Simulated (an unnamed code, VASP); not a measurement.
# Two plane-wave programs on GaP

```
Ga P
1.0
     5.50507    0.00000    0.00000
     0.00000   -5.50507    0.00000
     0.00000    0.00000   -5.50507
Ga P
4 4
Direct
  0.00000 0.00000 0.00000
  0.50000 0.50000 0.00000
  0.50000 0.00000 0.50000
  0.00000 0.50000 0.50000
  0.77098 0.77098 0.77098
  0.25000 0.25000 0.75000
  0.25000 0.75000 0.25000
  0.75000 0.25000 0.25000
```

Alike in both runs: task single point; functional PBE; k mesh 6 × 6 × 6; occupations gaussian, width 0.05 eV; no spin polarisation.

|  | VASP | unnamed code |
| --- | --- | --- |
| version | VASP 6.6.1 | unnamed code |
| potentials or method | VASP PAW PBE potentials, release 64 (Ga_d, P) | scalar-relativistic, plane waves, PAW |
| plane-wave cutoff (eV) | 500 | 420 |
| valence electrons in the cell | 72 | 72 |

VASP gave:

```
gap on the k mesh at the Fermi level (eV)                     : 1.44
least direct gap on the mesh (eV)                             : 1.50
pressure (GPa)                                                : 0.4
traceless stress, the component that is largest in VASP (GPa) : -1.07
rms of the force components (eV/Å)                            : 0.726
```

Task: What did the unnamed code give for the same quantities?

Result: gap on the k mesh at the Fermi level (eV): 1.44; least direct gap on the mesh (eV): 1.50; pressure (GPa): 0.5; traceless stress, the component that is largest in VASP (GPa): -1.09; rms of the force components (eV/Å): 0.732.

Atom by atom the forces differ by 0.007 eV/Å (rms over components). The functional is the same, so the differences come from potentials, cutoffs and numerics.

How long it took:

- unnamed code: 33 s of wall time on 1 thread of an Intel Xeon Platinum 8259CL (Skylake/Cascade Lake), started by `dft run input.yaml --threads 1 --pin off --max-ram 2560MiB --backend cpu --events-out ev --progress --plain --runs-dir out`.

Each run was timed once on a shared host, so it is rough. A time includes anything else that the run computed. The unnamed code was a development build. These times show the scale of the cost.
